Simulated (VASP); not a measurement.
# Ge8H3N in VASP: a series of runs

Runs on Ge8H3N. Level: PBEsol. Tasks: single point.

All numbers are computed with VASP 6.6.1; they aren't measurements. Logs are shortened: lines on timing, memory, paths and dates and some standing lists are left out, and cuts for length are marked.

## (1) The cell of the first run

The cell holds a slab with vacuum, 24 atoms: a = 8.004 Å, b = 8.004 Å, c = 18.175 Å, α = 90.00°, β = 90.00°, γ = 60.00°.

## (2) Single point, PBEsol

Contents of INCAR:

```
PREC     = Accurate       # precision mode
ENCUT    = 520            # plane-wave cutoff, eV
EDIFF    = 1E-6           # SCF threshold, eV
ISMEAR   = 0              # smearing method
SIGMA    = 0.05           # smearing width, eV
LREAL    = Auto         
LASPH    = T              # aspherical terms in the spheres
NELM     = 60             # most SCF steps
ALGO     = Normal         # electronic algorithm
ISIF     = 2              # what is computed and relaxed
LWAVE    = F              # write WAVECAR
LCHARG   = T              # write CHGCAR
GGA      = PS             # functional
LELF     = T              # ELF
LVHAR    = T            
NBANDS   = 138            # bands
```

Contents of KPOINTS:

```
Automatic mesh
0
Gamma
  2 2 1
```

Contents of POSCAR:

```
Ge8H3N
1.0
    8.0044490000      0.0000000000      0.0000000000
    4.0022240000      6.9320560000      0.0000000000
    0.0000000000      0.0000000000     18.1747530000
H Ge N
6 16 2
Direct
    0.1666666218      0.1666667148      0.0550213805
    0.6666666843      0.1666667148      0.0550213805
    0.1666666218      0.6666667148      0.0550213805
    0.6666666843      0.6666667148      0.0550213805
    0.0014189536      0.4970711431      0.4449388115
    0.4997533458      0.4999819678      0.4447991673
    0.1666666218      0.1666667148      0.1403045202
    0.6666666843      0.1666667148      0.1403045202
    0.1666666218      0.6666667148      0.1403045202
    0.6666666843      0.6666667148      0.1403045202
   -0.1663199605      0.3327144212      0.1850035596
    0.3335935670      0.3326401287      0.1850000933
   -0.1677297719      0.8353883754      0.1864359312
    0.3337884696      0.8324674527      0.1850026793
   -0.1610724771      0.3233545719      0.3186776183
    0.3374032250      0.3234751710      0.3186671643
   -0.1726418568      0.8448430018      0.3212703909
    0.3307814664      0.8380594444      0.3179074291
    0.0045552079     -0.0030677767      0.3776451322
    0.4981700001     -0.0029529479      0.3777492877
   -0.0018397645      0.5033622060      0.3595150922
    0.4997518070      0.5001149731      0.3593970713
    0.7203927557      0.0574937652      0.5687156244
    0.7121455233      0.0745146894      0.5083910081
```

Potentials or basis: VASP PAW PBE potentials, release 64 (H, Ge_d, N).

Command:

```
$ cat potpaw_PBE.64/H/POTCAR potpaw_PBE.64/Ge_d/POTCAR potpaw_PBE.64/N/POTCAR > POTCAR
$ mpirun -np 1 vasp_std > vasp.out
```

OUTCAR:

```text
PREC = Accurate
   ENCUT = 520
   EDIFF = 1E-6
   ISMEAR = 0
   LREAL = Auto
   LASPH = T
   NELM = 60
   ISIF = 2
   GGA = PS

 ion  position               nearest neighbor table
   1  0.167  0.167  0.055-   7 1.55
   2  0.667  0.167  0.055-   8 1.55
   3  0.167  0.667  0.055-   9 1.55
   4  0.667  0.667  0.055-  10 1.55
   5  0.001  0.497  0.445-  21 1.55
   6  0.500  0.500  0.445-  22 1.55
   7  0.167  0.167  0.140-   1 1.55  12 2.45  11 2.45  14 2.45
   8  0.667  0.167  0.140-   2 1.55  13 2.44  11 2.45  12 2.45
   9  0.167  0.667  0.140-   3 1.55  14 2.45  12 2.45  13 2.47
  10  0.667  0.667  0.140-   4 1.55  14 2.45  11 2.45  13 2.46
  11  0.834  0.333  0.185-  15 2.43   7 2.45   8 2.45  10 2.45
  12  0.334  0.333  0.185-  16 2.43   7 2.45   8 2.45   9 2.45
  13  0.832  0.835  0.186-   8 2.44  17 2.45  10 2.46   9 2.47
  14  0.334  0.832  0.185-  18 2.42  10 2.45   9 2.45   7 2.45
  15  0.839  0.323  0.319-  11 2.43  22 2.47  21 2.47  19 2.50
  16  0.337  0.323  0.319-  12 2.43  22 2.46  21 2.47  20 2.50
  17  0.827  0.845  0.321-  13 2.45  21 2.47  19 2.50  20 2.50
  18  0.331  0.838  0.318-  14 2.42  22 2.46  19 2.51  20 2.51
  19  0.005  0.997  0.378-  15 2.50  17 2.50  18 2.51
  20  0.498  0.997  0.378-  17 2.50  16 2.50  18 2.51
  21  0.998  0.503  0.360-   5 1.55  17 2.47  15 2.47  16 2.47
  22  0.500  0.500  0.359-   6 1.55  18 2.46  16 2.46  15 2.47
  23  0.720  0.057  0.569-  24 1.10
  24  0.712  0.075  0.508-  23 1.10

  LATTYP: Found a hexagonal cell.
 ALAT       =     8.0044485965
 C/A-ratio  =     2.2705815124

  Lattice vectors:

 A1 = (  -4.0022240000,  -6.9320560000,   0.0000000000)
 A2 = (   8.0044490000,   0.0000000000,   0.0000000000)
 A3 = (   0.0000000000,   0.0000000000,  18.1747530000)

Analysis of symmetry for initial positions (statically):
=====================================================================
 Subroutine PRICEL returns:
 Original cell was already a primitive cell.

 Routine SETGRP: Setting up the symmetry group for a
 hexagonal supercell.

 Subroutine GETGRP returns: Found  1 space group operations
 (whereof  1 operations were pure point group operations)
 out of a pool of 24 trial point group operations.

The static configuration has the point symmetry C_1 .

Analysis of symmetry for dynamics (positions and initial velocities):
=====================================================================
 Subroutine PRICEL returns:
 Original cell was already a primitive cell.

 Routine SETGRP: Setting up the symmetry group for a
 hexagonal supercell.

 Subroutine GETGRP returns: Found  1 space group operations
 (whereof  1 operations were pure point group operations)
 out of a pool of 24 trial point group operations.

The dynamic configuration has the point symmetry C_1 .

 Subroutine INISYM returns: Found  1 space group operations
 (whereof  1 operations are pure point group operations),
 and found     1 'primitive' translations

----------------------------------------------------------------------------------------

                                     Primitive cell

  volume of cell :    1008.4678

  direct lattice vectors                    reciprocal lattice vectors
     8.004449000  0.000000000  0.000000000     0.124930523 -0.072128664  0.000000000
     4.002224000  6.932056000  0.000000000     0.000000000  0.144257346  0.000000000
     0.000000000  0.000000000 18.174753000     0.000000000  0.000000000  0.055021380

  length of vectors
     8.004449000  8.004448596 18.174753000     0.144257339  0.144257346  0.055021380

  position of ions in fractional coordinates (direct lattice)
     0.166666622  0.166666715  0.055021381
     0.666666684  0.166666715  0.055021381
     0.166666622  0.666666715  0.055021381
     0.666666684  0.666666715  0.055021381
     0.001418954  0.497071143  0.444938812
     0.499753346  0.499981968  0.444799167
[... 16 lines left out ...]
     0.720392756  0.057493765  0.568715624
     0.712145523  0.074514689  0.508391008

  ion indices of the primitive-cell ions
   primitive index   ion index
                 1           1
                 2           2
                 3           3
                 4           4
                 5           5
                 6           6
[... 16 lines left out ...]
                23          23
                24          24

----------------------------------------------------------------------------------------

 KPOINTS: Automatic mesh

Automatic generation of k-mesh.
 Grid dimensions read from file:
 generate k-points for:    2    2    1

 Generating k-lattice:

  Cartesian coordinates                     Fractional coordinates (reciprocal lattice)
     0.062465262 -0.036064332  0.000000000     0.500000000 -0.000000000  0.000000000
     0.000000000  0.072128673  0.000000000     0.000000000  0.500000000  0.000000000
     0.000000000  0.000000000  0.055021380     0.000000000  0.000000000  1.000000000

  Length of vectors
     0.072128669  0.072128673  0.055021380

  Shift w.r.t. Gamma in fractional coordinates (k-lattice)
     0.000000000  0.000000000  0.000000000

 Subroutine IBZKPT returns following result:
 ===========================================

 Found      4 irreducible k-points:

 Following reciprocal coordinates:
            Coordinates               Weight
  0.000000  0.000000  0.000000      1.000000
  0.500000  0.000000  0.000000      1.000000
  0.500000  0.500000  0.000000      1.000000
  0.000000  0.500000  0.000000      1.000000
   k-points           NKPTS =      4   k-points in BZ     NKDIM =      4   number of bands    NBANDS=    138
   number of dos      NEDOS =    301   number of ions     NIONS =     24
   total plane-waves  NPLWV = 504000
   dimension x,y,z NGX =    60 NGY =   60 NGZ =  140
   dimension x,y,z NGXF=   120 NGYF=  120 NGZF=  280
   ions per type =               6  16   2
   NGX,Y,Z   is equivalent  to a cutoff of  12.46, 12.46, 12.81 a.u.
   NGXF,Y,Z  is equivalent  to a cutoff of  24.92, 24.92, 25.61 a.u.
 SYSTEM =  unknown system
   PREC   = accura    normal or accurate (medium, high low for compatibility)
   ISTART =      0    job   : 0-new  1-cont  2-samecut
   ICHARG =      2    charge: 1-file 2-atom 10-const
   ISPIN  =      1    spin polarized calculation?
   LNONCOLLINEAR =      F non collinear calculations
   LSORBIT =      F    spin-orbit coupling
   LASPH  =      T    aspherical Exc in radial PAW
   ENCUT  =  520.0 eV  38.22 Ry    6.18 a.u.  14.88 14.88 33.79*2*pi/ulx,y,z
   NELM   =     60;   NELMIN=  2; NELMDL= -5     # of ELM steps
   EDIFF  = 0.1E-05   stopping-criterion for ELM
   LREAL  =      T    real-space projection
   EDIFFG = 0.1E-04   stopping-criterion for IOM
   NSW    =      0    number of steps for IOM
[... 5 lines left out ...]
   TEBEG  =    0.0;   TEEND  =   0.0 temperature during run
   PSTRESS=    0.0 pullay stress
   NELECT =     240.0000    total number of electrons
   NUPDOWN=      -1.0000    fix difference up-down
   EMIN   =  10.00;   EMAX   =-10.00  energy-range for DOS
   EFERMI =   0.00;   METHOD = LEGACY
   ISMEAR =     0;   SIGMA  =   0.05  broadening in eV -4-tet -1-fermi 0-gaus
   EFERMI_NEDOS =   21; number of points for ismear=-14 and -15
   IALGO  =     38    algorithm
   IMIX   =      4    mixing-type and parameters
     AMIX     =   0.40;   BMIX     =  1.00
     AMIX_MAG =   1.60;   BMIX_MAG =  1.00
  volume/ion in A,a.u.               =      42.02       283.56
  Fermi-wavevector in a.u.,A,eV,Ry     =   1.014514  1.917153 14.003633  1.029238
  Thomas-Fermi vector in A             =   2.147746
   LORBIT       =      0    0 simple, 1 ext, 2 COOP (PROOUT), +10 PAW based schemes
   GGA     = PS    functional components
   LHFCALC =     F    Hartree Fock is set to
   AEXX    =    0.0000 exact exchange contribution
   IVDW    =     0    specifies the selected vdW correction
   LEPSILON=     F    determine dielectric tensor
   LRPA    =     F    only Hartree local field effects (RPA)
 non-spin polarized calculation
 Gauss-broadening in eV      SIGMA  =   0.05
  energy-cutoff  :      520.00
  volume of cell :     1008.47
 maximum number of plane-waves:     27152
 NGX is ok and might be reduce to    60

 number of electron     240.0000082 magnetization

 Free energy of the ion-electron system (eV)
  ---------------------------------------------------
  ext. energy  EPLUGINS =         0.00000000
  ---------------------------------------------------
  free energy    TOTEN  =      -110.80366293 eV

  energy without entropy =     -110.78920884  energy(sigma->0) =     -110.79643589

 E-fermi :  -1.2858     XC(G=0):  -4.8964

 val. band max:       -1.3041124533   @ k =   0.0000   0.5000   0.0000
 cond. band min:      -1.2494475637   @ k =   0.5000   0.0000   0.0000
 fundamental gap:      0.0546648896
 Fermi energy:        -1.2857812132

 k-point     1 :       0.0000    0.0000    0.0000
  band No.  band energies     occupation
      1     -25.6055      2.00000
      2     -25.5796      2.00000
      3     -25.5716      2.00000
      4     -25.5679      2.00000
      5     -25.5524      2.00000
      6     -25.5427      2.00000
[... 124 lines left out ...]
    131       1.2485      0.00000
    132       1.3288      0.00000

 k-point     2 :       0.5000    0.0000    0.0000
  band No.  band energies     occupation
      1     -25.6096      2.00000
      2     -25.5899      2.00000
      3     -25.5762      2.00000
      4     -25.5694      2.00000
      5     -25.5610      2.00000
      6     -25.5400      2.00000
[... 124 lines left out ...]
    131       2.1326      0.00000
    132       2.3936      0.00000

 k-point     3 :       0.5000    0.5000    0.0000
  band No.  band energies     occupation
      1     -25.6096      2.00000
      2     -25.5900      2.00000
      3     -25.5761      2.00000
      4     -25.5693      2.00000
      5     -25.5610      2.00000
      6     -25.5402      2.00000
[... 124 lines left out ...]
    131       2.1330      0.00000
    132       2.3950      0.00000

 k-point     4 :       0.0000    0.5000    0.0000
  band No.  band energies     occupation
      1     -25.6120      2.00000
      2     -25.5891      2.00000
      3     -25.5712      2.00000
      4     -25.5709      2.00000
      5     -25.5569      2.00000
      6     -25.5463      2.00000
[... 124 lines left out ...]
    131       2.1646      0.00000
    132       2.1936      0.00000
 [bands above 132 left out]

------------------------ aborting loop because EDIFF is reached ----------------------------------------

  FORCE on cell =-STRESS in cart. coord.  units (eV):
  Direction    XX          YY          ZZ          XY          YZ          ZX
  --------------------------------------------------------------------------------------
  -------------------------------------------------------------------------------------
  Total       -2.1782798     -2.4006862      1.9304183      0.0097201     -0.1027333      0.0111643
  in kB       -3.4606862     -3.8140287      3.0669026      0.0154426     -0.1632149      0.0177371
  external PRESSURE =      -1.4026041 kB  Pullay stress =       0.0000000 kB

 VOLUME and BASIS-vectors are now :
 -----------------------------------------------------------------------------
  energy-cutoff  :      520.00
  volume of cell :     1008.47
      direct lattice vectors                 reciprocal lattice vectors
     8.004449000  0.000000000  0.000000000     0.124930523 -0.072128664  0.000000000
     4.002224000  6.932056000  0.000000000     0.000000000  0.144257346  0.000000000
     0.000000000  0.000000000 18.174753000     0.000000000  0.000000000  0.055021380

 POSITION                                       TOTAL-FORCE (eV/Angst)
 -----------------------------------------------------------------------------------
      2.00111      1.15534      1.00000        -0.000283      0.017883     -0.007671
      6.00334      1.15534      1.00000        -0.000146     -0.018223      0.010448
      4.00222      4.62137      1.00000        -0.064681     -0.022345     -0.091688
      8.00445      4.62137      1.00000         0.064244     -0.022503     -0.091474
      2.00075      3.44572      8.08665        -0.000608      0.000213     -0.019460
      6.00129      3.46590      8.08412         0.000634      0.000436     -0.024831
[... 16 lines left out ...]
      5.99645      0.39855     10.33627        -0.003307     -0.193865      1.834634
      5.99856      0.51654      9.23988         0.005191      0.198417     -1.838662
 -----------------------------------------------------------------------------------
    total drift:                                0.000146      0.000147     -0.000807

  FREE ENERGIE OF THE ION-ELECTRON SYSTEM (eV)
  ---------------------------------------------------
  free  energy   TOTEN  =      -110.8036629260 eV

  energy  without entropy=     -110.7892088440  energy(sigma->0) =     -110.79643589
```

It took 46 min on 1 thread of Intel Xeon 8259CL, shared host; peak memory 1.1 GiB.

What came out:

* Free energy: -110.8037 eV
* Largest force: 1.849 eV/Å
* Band gap on the k mesh: zero (bands 120 and 121 overlap by 0.36 eV)

Forces in eV/Å, atoms in the order of the input:
```
H    0.000  0.018 -0.008
H    0.000 -0.018  0.010
H   -0.065 -0.022 -0.092
H    0.064 -0.023 -0.091
H   -0.001  0.000 -0.019
H    0.001  0.000 -0.025
Ge  -0.003 -0.090 -0.008
Ge  -0.001  0.036  0.081
Ge   0.026  0.046  0.051
Ge  -0.028  0.047  0.049
Ge   0.001 -0.002  0.003
Ge   0.001  0.005  0.003
Ge   0.004  0.003 -0.003
Ge  -0.003 -0.005  0.003
Ge  -0.001  0.004 -0.006
Ge  -0.004 -0.004 -0.007
Ge  -0.001  0.000  0.003
Ge   0.008 -0.001 -0.007
Ge  -0.008  0.000  0.008
Ge   0.001 -0.001  0.003
Ge   0.001 -0.003  0.024
Ge   0.005  0.003  0.031
N   -0.003 -0.194  1.835
N    0.005  0.198 -1.839
```

Levels at points of the mesh, in eV from the Fermi level:
| k point | band 118 | band 119 | band 120 | band 121 | band 122 | band 123 |
| --- | --- | --- | --- | --- | --- | --- |
| (0.00, 0.00, 0.00) | -0.42 | -0.21 | 0.34 | 0.37 | 1.00 | 1.41 |
| (0.50, 0.00, 0.00) | -0.53 | -0.52 | -0.14 | 0.04 | 2.00 | 2.04 |
| (0.50, 0.50, 0.00) | -0.53 | -0.52 | -0.14 | 0.04 | 2.00 | 2.04 |
| (0.00, 0.50, 0.00) | -0.61 | -0.42 | -0.15 | -0.02 | 1.95 | 2.05 |

Caveat: the k points lie up to 0.45 Å⁻¹ apart; the standard files for N, O and F lose accuracy on very short bonds; there is no dipole correction, which matters where the two faces differ; the PAW data sets were made with another functional, which shifts forces and pressure a little.

## (3) Single point, PBEsol

Contents of INCAR:

```
  ALGO = Normal
  EDIFF = 1E-7
  ENCUT = 520
  GGA = PS
  ISIF = 2
  ISMEAR = 0
  LASPH = True
  LCHARG = False
  LREAL = Auto
  LWAVE = False
  NBANDS = 138
  NELM = 100
  PREC = Accurate
  SIGMA = 0.05
```

Contents of KPOINTS:

```
k-points
0
Gamma
  2 2 1
```

Contents of POSCAR:

```
Ge8H3N
1.0
    8.0044490000      0.0000000000      0.0000000000
    4.0022240000      6.9320560000      0.0000000000
    0.0000000000      0.0000000000     18.1747530000
H Ge N
6 16 2
Direct
    0.1666666218      0.1666667148      0.0550213805
    0.6666666843      0.1666667148      0.0550213805
    0.1666666218      0.6666667148      0.0550213805
    0.6666666843      0.6666667148      0.0550213805
    0.0011225683      0.4972583891      0.4449355103
    0.4999262450      0.5002543257      0.4447570759
    0.1666666218      0.1666667148      0.1403045202
    0.6666666843      0.1666667148      0.1403045202
    0.1666666218      0.6666667148      0.1403045202
    0.6666666843      0.6666667148      0.1403045202
   -0.1662335781      0.3326166148      0.1849456221
    0.3335665108      0.3327027364      0.1849881536
   -0.1676893284      0.8354541567      0.1864201951
    0.3337672233      0.8323855145      0.1849165708
   -0.1612310115      0.3231661718      0.3186376178
    0.3375835511      0.3231415038      0.3186880174
   -0.1727995305      0.8442501042      0.3212706109
    0.3307609950      0.8380908925      0.3178268778
    0.0044261115     -0.0033795168      0.3775064233
    0.4982148350     -0.0033536948      0.3774946488
   -0.0016718729      0.5027143462      0.3595055185
    0.4997342352      0.5001796004      0.3593759431
    0.7098673899      0.0749337570      0.5673955514
    0.7059314538      0.0853254792      0.5068376445
```

Potentials or basis: VASP PAW PBE potentials, release 64 (H, Ge_d, N).

Command:

```
$ cat potpaw_PBE.64/H/POTCAR potpaw_PBE.64/Ge_d/POTCAR potpaw_PBE.64/N/POTCAR > POTCAR
$ mpirun -np 1 vasp_std > vasp.out
```

Wall time 31 min (1 thread of Intel Xeon (Emerald Rapids), shared host); peak memory 1.1 GiB.

Results (log left out):

```
Free energy            : -110.8045 eV
Largest force          : 1.802 eV/Å
Band gap on the k mesh : zero (bands 120 and 121 overlap by 0.35 eV)
```

Forces in eV/Å, atoms in the order of the input:
```
H    0.000  0.019 -0.008
H    0.000 -0.019  0.010
H   -0.065 -0.022 -0.092
H    0.064 -0.022 -0.093
H   -0.001 -0.005 -0.020
H   -0.001  0.002 -0.021
Ge   0.003 -0.093 -0.014
Ge  -0.002  0.038  0.076
Ge   0.022  0.044  0.043
Ge  -0.023  0.045  0.044
Ge  -0.003  0.008  0.012
Ge   0.001  0.001  0.010
Ge  -0.003 -0.003  0.002
Ge   0.003  0.001  0.012
Ge   0.001 -0.005 -0.013
Ge   0.002  0.007 -0.015
Ge   0.017 -0.003 -0.007
Ge  -0.008 -0.009 -0.017
Ge  -0.011  0.000  0.013
Ge   0.004  0.007  0.027
Ge   0.003  0.010  0.026
Ge  -0.004  0.000  0.026
N   -0.014 -0.115  1.795
N    0.016  0.115 -1.798
```

Levels at points of the mesh, in eV from the Fermi level:
| k point | band 117 | band 118 | band 119 | band 120 | band 121 | band 122 | band 123 | band 124 |
| --- | --- | --- | --- | --- | --- | --- | --- | --- |
| (0.00, 0.00, 0.00) | -0.45 | -0.42 | -0.21 | 0.33 | 0.37 | 1.00 | 1.40 | 1.55 |
| (0.50, 0.00, 0.00) | -1.43 | -0.53 | -0.53 | -0.14 | 0.04 | 1.99 | 2.03 | 2.23 |
| (0.50, 0.50, 0.00) | -1.43 | -0.53 | -0.53 | -0.14 | 0.04 | 1.99 | 2.03 | 2.23 |
| (0.00, 0.50, 0.00) | -1.36 | -0.62 | -0.43 | -0.15 | -0.02 | 1.95 | 2.04 | 2.28 |

Caveat: the k points lie up to 0.45 Å⁻¹ apart; the standard files for N, O and F lose accuracy on very short bonds; there is no dipole correction, which matters where the two faces differ; the PAW data sets were made with another functional, which shifts forces and pressure a little.

The gap in the log of VASP goes by the Fermi energy; the results here count the filled bands.